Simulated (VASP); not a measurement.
Runs of VASP 6.6.1 on Ag3Au. The structure is that of space group Pm-3m (No. 221), or close to it. The cells are those of the table. 

```tsv
task	level	potentials or basis	cell	gap on the mesh (eV)	pressure (GPa)	relaxed volume (Å³/atom)
relaxation of cell and atoms	LDA	VASP PAW LDA potentials, release 64 (Ag, Au)	relaxed from a = 4.111 Å, 4 atoms	none	0.1	16.27
single point	LDA	VASP PAW LDA potentials, release 64 (Ag, Au)	a = 4.020 Å, 4 atoms	none	0.3	-
relaxation of cell and atoms	BLYP+D3(BJ)	VASP PAW PBE potentials, release 64 (Ag, Au)	relaxed from a = 4.111 Å, 4 atoms	none	0.0	17.24
single point	BLYP+D3(BJ)	VASP PAW PBE potentials, release 64 (Ag, Au)	a = 4.098 Å, 4 atoms	none	0.3	-
relaxation of cell and atoms	PBEsol	VASP PAW PBE potentials, release 64 (Ag, Au)	relaxed from a = 4.111 Å, 4 atoms	none	0.0	(a)
```

Alike in all rows: no spin polarisation; k mesh 5 × 5 × 5; cutoff (eV) 500; smearing methfessel-paxton 0.1 eV.

**Question.** Estimate the missing entries.

**Answer.** (a) 16.81.

Caveats: spin-orbit coupling is left out, which moves the levels of the heavy elements; the PAW data sets were made with another functional, which shifts forces and pressure a little (at least some runs); the dispersion term is far too large for a dense solid, which distorts pressure and volume (at least some runs).

A k mesh can miss the band edges, and the runs leave out spin-orbit coupling on Ag, Au.

A gap of «none» marks levels without a gap at the run's occupations.

Wall-clock times with 4 atoms in the input: LDA single point, 25 s; BLYP+D3(BJ) single point, 36 s; BLYP+D3(BJ) cell relaxation, 67 s; LDA cell relaxation, 74 s; PBEsol cell relaxation, 86 s. They ran on one MPI rank of Intel Xeon (Emerald Rapids) or Intel Xeon 8481C. Launch command: `mpirun -np 1 vasp_std > vasp.out`. Each time covers all that its run computed. The hosts were shared with other jobs.
